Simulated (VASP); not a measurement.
Here is a VASP 6.6.1 calculation.

The input INCAR:

```
PREC     = Accurate       # precision mode
ENCUT    = 400            # plane-wave cutoff, eV
EDIFF    = 1E-6           # SCF threshold, eV
ISMEAR   = 0              # smearing method
SIGMA    = 0.1            # smearing width, eV
LREAL    = F              # projectors in reciprocal space
LASPH    = T              # aspherical terms in the spheres
NELM     = 120            # most SCF steps
ALGO     = Normal         # electronic algorithm
ISIF     = 2              # what is computed and relaxed
LWAVE    = F              # write WAVECAR
LCHARG   = T              # write CHGCAR
GGA      = PE             # functional
LELF     = T              # ELF
LVHAR    = T            
NBANDS   = 94             # bands
GGA_COMPAT= F            
NELMDL   = -8
```

File KPOINTS:

```
Automatic mesh
0
Gamma
  6 6 1
```

File POSCAR:

```
HPt16
1.0
    5.5493740200      0.0000000000      0.0000000000
    2.7746870100      4.8058988800      0.0000000000
    0.0000000000      0.0000000000     19.7965673700
Pt H
16 1
Direct
    0.0000000000      0.0000000000      0.3283397510
    0.5000000000      0.0000000000      0.3283397510
    0.0000000000      0.5000000000      0.3283397510
    0.5000000000      0.5000000000      0.3283397510
    0.1666666667      0.1666666667      0.4427799170
    0.6666666667      0.1666666667      0.4427799170
    0.1666666667      0.6666666667      0.4427799170
    0.6666666667      0.6666666667      0.4427799170
    0.8333333333      0.3333333333      0.5572200830
    0.3333333333      0.3333333333      0.5572200830
    0.8333333333      0.8333333333      0.5572200830
    0.3333333333      0.8333333333      0.5572200830
    0.0000000000      0.0000000000      0.6716602490
    0.5000000000      0.0000000000      0.6716602490
    0.0000000000      0.5000000000      0.6716602490
    0.5000000000      0.5000000000      0.6716602490
    0.0000000000      0.0000000000      0.7853163167
```

Potentials or basis: VASP PAW PBE potentials, release 64 (Pt, H).

The run is started by

```bash
$ cat potpaw_PBE.64/Pt/POTCAR potpaw_PBE.64/H/POTCAR > POTCAR
$ mpirun -np 1 vasp_std > vasp.out
```

Question: Predict the band gap on the k mesh.

Answer: Zero (an odd number of electrons rules out a gap without spin polarisation).

Question: What does it give for the largest force?

Answer: 3.185 eV/Å.

Forces on the atoms (eV/Å):
```
Pt   0.000  0.000 -0.405
Pt   0.000  0.041 -0.463
Pt   0.036 -0.021 -0.463
Pt  -0.036 -0.021 -0.463
Pt   0.004  0.002  0.275
Pt  -0.004  0.002  0.275
Pt   0.000 -0.004  0.275
Pt   0.000  0.000  0.045
Pt   0.000 -0.052 -0.153
Pt   0.000  0.000 -0.177
Pt   0.045  0.026 -0.153
Pt  -0.045  0.026 -0.153
Pt   0.000  0.000  3.185
Pt   0.000 -0.025  0.328
Pt  -0.022  0.013  0.328
Pt   0.022  0.013  0.328
H    0.000  0.000 -2.611
```

Caveat: there is no dipole correction, which matters where the two faces differ; spin-orbit coupling is left out, which moves the levels of the heavy elements.

The PBE single point behind this (17 atoms in its input) took 15 min on one MPI rank of virtual AMD Turin. The host was shared, so the time is rough.
